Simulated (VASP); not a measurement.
# CF4 in VASP: further runs

The runs below take CF4 through single point, with LDA.

Program: VASP 6.6.1. These are calculated values, not measurements. Logs are shortened: lines on timing, memory, paths and dates and some standing lists are left out, and cuts for length are marked.

## (1) The cell of the first run

The cell holds a disordered packing, 40 atoms: a = 8.996 Å, b = 8.996 Å, c = 8.996 Å, α = 90.00°, β = 90.00°, γ = 90.00°.

## (2) Single point, LDA

INCAR

```
SYSTEM = CF4
PREC = Accurate ; ENCUT = 520
EDIFF = 1E-7 ; ISMEAR = -1
SIGMA = 0.02 ; LREAL = Auto
LASPH = .TRUE. ; NELM = 80
ALGO = Normal ; ISIF = 2
LWAVE = .FALSE. ; LCHARG = .FALSE.
GGA = CA ; NBANDS = 154
```

KPOINTS

```
Automatic mesh
0
G
  1 1 1
  0 0 0
```

POSCAR

```
CF4
1.0
    8.9958830000      0.0000000000      0.0000000000
    0.0000000000      8.9958830000      0.0000000000
    0.0000000000      0.0000000000      8.9958830000
C F
8 32
Direct
    0.8715136910      0.4089944519      0.8327852180
    0.3440515145      0.3130935607      0.1448964526
    0.8639373575      0.8805795838      0.4619866339
    0.8473695990      0.5019249761      0.2673628623
    0.6498623798      0.9154014253      0.9459644647
    0.2116080928      0.1141042365      0.7365066333
    0.2375945486      0.7432643014      0.0627050033
    0.2661880647      0.6386418521      0.5985919632
    0.9950877581      0.4409384749      0.9052459640
    0.7739595303      0.3491821243      0.9245358881
    0.8155204953      0.5317065967      0.7753675465
    0.9016569625      0.3133845912      0.7254293808
    0.4069159945      0.4104111535      0.2347247296
    0.4219308753      0.3035889994      0.0210330273
    0.3400698124      0.1818319599      0.2099582756
    0.2074800019      0.3563631574      0.1138933183
    0.8990929944      0.8024547718      0.5814273506
    0.8259071799      1.0167509530      0.5014119903
    0.9786575400      0.8869401260      0.3714375018
    0.7504649119      0.8161169881      0.3933409582
    0.9421012645      0.5597771217      0.3636189248
    0.7175634465      0.4822590128      0.3324130770
    0.8318135186      0.5930171745      0.1533451405
    0.8986072804      0.3731531268      0.2201373305
    0.6425357982      0.9154689383      1.0923216337
    0.5362756470      0.8404597988      0.8910910569
    0.6453751724      1.0533682259      0.8967796160
    0.7748199488      0.8519475728      0.9032959983
    0.1651621134      0.1640002708      0.8662077550
    0.1278413286     -0.0000603462      0.6952035275
    0.2013299920      0.2209736537      0.6355197014
    0.3516769905      0.0713255054      0.7489739835
    0.3260302387      0.8332204653      0.1369872903
    0.1380654821      0.6864492192      0.1542609693
    0.1697223493      0.8184798590     -0.0434517597
    0.3164068691      0.6347599269      0.0028793647
    0.3448486820      0.7418921650      0.6665677722
    0.1709254774      0.5795874955      0.6934482618
    0.1928974247      0.6985212776      0.4864970342
    0.3558668715      0.5344046521      0.5478794599
```

Potentials or basis: VASP PAW LDA potentials, release 64 (C, F).

The run is started by

```bash
$ cat potpaw_LDA.64/C/POTCAR potpaw_LDA.64/F/POTCAR > POTCAR
$ mpirun -np 1 vasp_gam > vasp.out
```

OUTCAR:

```text
SYSTEM = CF4
   PREC = Accurate
   ENCUT = 520
   EDIFF = 1E-7
   ISMEAR = -1
   LREAL = Auto
   LASPH = .TRUE.
   NELM = 80
   ISIF = 2
   GGA = CA

 ion  position               nearest neighbor table
   1  0.872  0.409  0.833-  11 1.32  10 1.32   9 1.32  12 1.32
   2  0.344  0.313  0.145-  15 1.32  16 1.32  13 1.32  14 1.32
   3  0.864  0.881  0.462-  19 1.32  18 1.32  17 1.32  20 1.33
   4  0.847  0.502  0.267-  24 1.32  22 1.32  23 1.32  21 1.32
   5  0.650  0.915  0.946-  28 1.32  25 1.32  27 1.32  26 1.32
   6  0.212  0.114  0.737-  29 1.32  32 1.32  31 1.33  30 1.33
   7  0.238  0.743  0.063-  33 1.32  34 1.32  35 1.32  36 1.32
   8  0.266  0.639  0.599-  37 1.32  40 1.32  39 1.32  38 1.32
   9  0.995  0.441  0.905-   1 1.32
  10  0.774  0.349  0.925-   1 1.32
  11  0.816  0.532  0.775-   1 1.32
  12  0.902  0.313  0.725-   1 1.32
  13  0.407  0.410  0.235-   2 1.32
  14  0.422  0.304  0.021-   2 1.32
[... 24 lines left out ...]
  39  0.193  0.699  0.486-   8 1.32
  40  0.356  0.534  0.548-   8 1.32

  LATTYP: Found a simple cubic cell.
 ALAT       =     8.9958830000

  Lattice vectors:

 A1 = (   8.9958830000,   0.0000000000,   0.0000000000)
 A2 = (   0.0000000000,   8.9958830000,   0.0000000000)
 A3 = (   0.0000000000,   0.0000000000,   8.9958830000)

Analysis of symmetry for initial positions (statically):
=====================================================================
 Subroutine PRICEL returns:
 Original cell was already a primitive cell.

 Routine SETGRP: Setting up the symmetry group for a
 simple cubic supercell.

 Subroutine GETGRP returns: Found  1 space group operations
 (whereof  1 operations were pure point group operations)
 out of a pool of 48 trial point group operations.

The static configuration has the point symmetry C_1 .

Analysis of symmetry for dynamics (positions and initial velocities):
=====================================================================
 Subroutine PRICEL returns:
 Original cell was already a primitive cell.

 Routine SETGRP: Setting up the symmetry group for a
 simple cubic supercell.

 Subroutine GETGRP returns: Found  1 space group operations
 (whereof  1 operations were pure point group operations)
 out of a pool of 48 trial point group operations.

The dynamic configuration has the point symmetry C_1 .

 Subroutine INISYM returns: Found  1 space group operations
 (whereof  1 operations are pure point group operations),
 and found     1 'primitive' translations

----------------------------------------------------------------------------------------

                                     Primitive cell

  volume of cell :     728.0000

  direct lattice vectors                    reciprocal lattice vectors
     8.995883000  0.000000000  0.000000000     0.111161962  0.000000000  0.000000000
     0.000000000  8.995883000  0.000000000     0.000000000  0.111161962  0.000000000
     0.000000000  0.000000000  8.995883000     0.000000000  0.000000000  0.111161962

  length of vectors
     8.995883000  8.995883000  8.995883000     0.111161962  0.111161962  0.111161962

  position of ions in fractional coordinates (direct lattice)
     0.871513691  0.408994452  0.832785218
     0.344051515  0.313093561  0.144896453
     0.863937357  0.880579584  0.461986634
     0.847369599  0.501924976  0.267362862
     0.649862380  0.915401425  0.945964465
     0.211608093  0.114104236  0.736506633
[... 32 lines left out ...]
     0.192897425  0.698521278  0.486497034
     0.355866871  0.534404652  0.547879460

  ion indices of the primitive-cell ions
   primitive index   ion index
                 1           1
                 2           2
                 3           3
                 4           4
                 5           5
                 6           6
[... 32 lines left out ...]
                39          39
                40          40

----------------------------------------------------------------------------------------

 KPOINTS: Automatic mesh

Automatic generation of k-mesh.
 Grid dimensions read from file:
[... 44 lines left out ...]
   TEBEG  =    0.0;   TEEND  =   0.0 temperature during run
   PSTRESS=    0.0 pullay stress
   NELECT =     256.0000    total number of electrons
   NUPDOWN=      -1.0000    fix difference up-down
   EMIN   =  10.00;   EMAX   =-10.00  energy-range for DOS
   EFERMI =   0.00;   METHOD = LEGACY
   ISMEAR =    -1;   SIGMA  =   0.02  broadening in eV -4-tet -1-fermi 0-gaus
   EFERMI_NEDOS =   21; number of points for ismear=-14 and -15
   IALGO  =     38    algorithm
   IMIX   =      4    mixing-type and parameters
     AMIX     =   0.40;   BMIX     =  1.00
     AMIX_MAG =   1.60;   BMIX_MAG =  1.00
  volume/ion in A,a.u.               =      18.20       122.82
  Fermi-wavevector in a.u.,A,eV,Ry     =   1.155521  2.183617 18.166878  1.335228
  Thomas-Fermi vector in A             =   2.292148
   LORBIT       =      0    0 simple, 1 ext, 2 COOP (PROOUT), +10 PAW based schemes
   GGA     = CA    functional components
   LHFCALC =     F    Hartree Fock is set to
   AEXX    =    0.0000 exact exchange contribution
   IVDW    =     0    specifies the selected vdW correction
   LEPSILON=     F    determine dielectric tensor
   LRPA    =     F    only Hartree local field effects (RPA)
 non-spin polarized calculation
  energy-cutoff  :      520.00
  volume of cell :      728.00
 maximum number of plane-waves:      9775
 NGX is ok and might be reduce to    70
   NGX = 33   NGY = 33   NGZ = 33

 number of electron     256.0000016 magnetization

 Free energy of the ion-electron system (eV)
  ---------------------------------------------------
  ext. energy  EPLUGINS =         0.00000000
  ---------------------------------------------------
  free energy    TOTEN  =      -227.30053124 eV

  energy without entropy =     -227.30053124  energy(sigma->0) =     -227.30053124

 E-fermi :  -6.0686     XC(G=0):  -6.9502

 val. band max:       -6.6039576008   @ k =   0.0000   0.0000   0.0000
 cond. band min:       2.2717688686   @ k =   0.0000   0.0000   0.0000
 fundamental gap:      8.8757264694
 Fermi energy:        -6.0686312631

 k-point     1 :       0.0000    0.0000    0.0000
  band No.  band energies     occupation
      1     -31.1891      2.00000
      2     -31.1556      2.00000
      3     -31.1364      2.00000
      4     -31.1309      2.00000
      5     -31.1231      2.00000
      6     -31.1097      2.00000
[... 132 lines left out ...]
    139       5.6436      0.00000
    140       5.6664      0.00000
 [bands above 140 left out]

------------------------ aborting loop because EDIFF is reached ----------------------------------------

  FORCE on cell =-STRESS in cart. coord.  units (eV):
  Direction    XX          YY          ZZ          XY          YZ          ZX
  --------------------------------------------------------------------------------------
  -------------------------------------------------------------------------------------
  Total        4.0755602      3.6516344      4.0253244     -0.1332515      0.1785099     -0.3975028
  in kB        8.9694642      8.0364912      8.8589057     -0.2932590      0.3928632     -0.8748214
  external PRESSURE =       8.6216204 kB  Pullay stress =       0.0000000 kB

 VOLUME and BASIS-vectors are now :
 -----------------------------------------------------------------------------
  energy-cutoff  :      520.00
  volume of cell :      728.00
      direct lattice vectors                 reciprocal lattice vectors
     8.995883000  0.000000000  0.000000000     0.111161962  0.000000000  0.000000000
     0.000000000  8.995883000  0.000000000     0.000000000  0.111161962  0.000000000
     0.000000000  0.000000000  8.995883000     0.000000000  0.000000000  0.111161962

 POSITION                                       TOTAL-FORCE (eV/Angst)
 -----------------------------------------------------------------------------------
      7.84004      3.67927      7.49164         0.037652      0.026889     -0.016344
      3.09505      2.81655      1.30347        -0.024297      0.006848     -0.011808
      7.77188      7.92159      4.15598        -0.120179     -0.087111      0.061914
      7.62284      4.51526      2.40517        -0.005802      0.030084      0.008843
      5.84609      8.23484      8.50979        -0.009697     -0.006259     -0.003332
      1.90360      1.02647      6.62553         0.017092     -0.032762     -0.206353
[... 32 lines left out ...]
      1.73528      6.28382      4.37647        -0.238322      0.211005     -0.367212
      3.20134      4.80744      4.92866         0.306151     -0.399554     -0.174724
 -----------------------------------------------------------------------------------
    total drift:                                0.014665      0.011955      0.006287

  FREE ENERGIE OF THE ION-ELECTRON SYSTEM (eV)
  ---------------------------------------------------
  free  energy   TOTEN  =      -227.3005312423 eV

  energy  without entropy=     -227.3005312423  energy(sigma->0) =     -227.30053124
```

It took 5.7 min on 1 thread of Intel Xeon 8259CL, shared host; peak memory 0.48 GiB.

Results:

```yaml
Free_energy: -227.3005 eV
Pressure: 0.9 GPa
Largest_force: 0.583 eV/Å
Band_gap_on_the_k_mesh: 8.88 eV
```

Forces in eV/Å, atoms in the order of the input:
```
C    0.038  0.027 -0.016
C   -0.024  0.007 -0.012
C   -0.120 -0.087  0.062
C   -0.006  0.030  0.009
C   -0.010 -0.006 -0.003
C    0.017 -0.033 -0.206
C   -0.025 -0.036 -0.012
C   -0.041 -0.016 -0.037
F    0.357  0.088  0.279
F   -0.313 -0.193  0.347
F   -0.169  0.405 -0.217
F    0.099 -0.294 -0.385
F    0.244  0.374  0.355
F    0.303 -0.032 -0.488
F   -0.011 -0.504  0.243
F   -0.514  0.159 -0.104
F    0.071 -0.162  0.291
F   -0.140  0.376  0.172
F    0.429 -0.022 -0.357
F   -0.216 -0.122 -0.141
F    0.309  0.192  0.317
F   -0.459 -0.058  0.219
F   -0.069  0.342 -0.403
F    0.211 -0.495 -0.165
F   -0.034 -0.016  0.558
F   -0.448 -0.287 -0.199
F   -0.007  0.536 -0.185
F    0.499 -0.241 -0.174
F   -0.223  0.203  0.444
F   -0.085 -0.174 -0.086
F    0.011  0.117 -0.094
F    0.267 -0.140 -0.042
F    0.370  0.350  0.284
F   -0.351 -0.200  0.290
F   -0.246  0.242 -0.385
F    0.264 -0.346 -0.210
F    0.287  0.414  0.277
F   -0.332 -0.207  0.318
F   -0.238  0.211 -0.367
F    0.306 -0.400 -0.175
```

Stress tensor (GPa, compression positive):
```
 0.90 -0.03 -0.09
-0.03  0.80  0.04
-0.09  0.04  0.89
```

Caveat: the k points lie up to 0.70 Å⁻¹ apart.

(Continued in part 2 of 2.)
